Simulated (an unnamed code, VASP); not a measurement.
## One calculation of Pb, two programs

```
CELL_PARAMETERS angstrom
0.00000 2.34014 2.46980
2.59946 0.00000 2.46980
2.59946 2.34014 0.00000
ATOMIC_POSITIONS crystal
Pb 0.00000 0.00000 0.00000
```

Change from the starting cell: strain +0.0525 x Voigt [1, -1, 0, 0, 0, 0], atoms carried along.

Alike in both runs: task single point; functional PBEsol; k mesh 16 × 16 × 16; occupations gaussian, width 0.15 eV; no spin polarisation.

|  | VASP | unnamed code |
| --- | --- | --- |
| version | VASP 6.6.1 | unnamed code |
| potentials or method | VASP PAW PBE potentials, release 64 (Pb_d) | scalar-relativistic, plane waves, PAW |
| plane-wave cutoff (eV) | 520 | 420 |
| valence electrons in the cell | 14 | 14 |

```csv
,VASP,unnamed code,unnamed code less VASP
gap on the k mesh at the Fermi level (eV),none,none,-
pressure (GPa),0.0,0.0,+0.02
"traceless stress, the component that is largest in VASP (GPa)",0.73,0.73,0.000
```

VASP's potentials were made for PBE, not for PBEsol. A gap of «none» marks a metal or a gap that the smearing closes.

Spin-orbit coupling is off throughout.

Cost of the runs:

|  | VASP | unnamed code |
| --- | --- | --- |
| wall time | not given | 10 s |
| run on | 1 core | 1 thread |
| processor | Intel Xeon 6975P-C (Granite Rapids) | Arm Neoverse V1 |
| launch command | `mpirun -np 1 vasp_std > vasp.out` | `dft run input.yaml --threads 1 --pin off --max-ram 2560MiB --backend cpu --events-out ev --progress --plain --runs-dir out` |

Each run was timed once on a host shared with other jobs, which can slow it. A time includes anything else that the run computed. The unnamed code was a development build. These times show the scale of the cost.
